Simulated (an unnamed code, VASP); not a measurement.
## Two plane-wave programs on LaH3

```
La H
1.0
     0.00000    2.78648    2.78648
     2.78648    0.00000    2.78648
     2.78648    2.78648    0.00000
La H
1 3
Direct
  0.00000 0.00000 0.00000
  0.50000 0.50000 0.50000
  0.75000 0.75000 0.75000
  0.25000 0.25000 0.25000
```

Alike in both runs: task single point; functional r2SCAN; k mesh 8 × 8 × 8; no spin polarisation.

```csv
,VASP,unnamed code
version,VASP 6.6.1,unnamed code
potentials or method,"VASP PAW PBE potentials, release 64 (La, H), cutoff 550 eV","plane waves, PAW"
occupations,"fermi-dirac, width 0.1 eV",fermi-dirac
valence electrons in the cell,14,14
```

The unnamed code gave:

| Item | Value |
| --- | --- |
| pressure (GPa) | 0.0 |

**Question.** Estimate VASP's values.

**Answer.** Pressure (GPa): -0.3.

VASP's potentials were made for PBE, not for r2SCAN.

Neither program's run includes spin-orbit coupling.
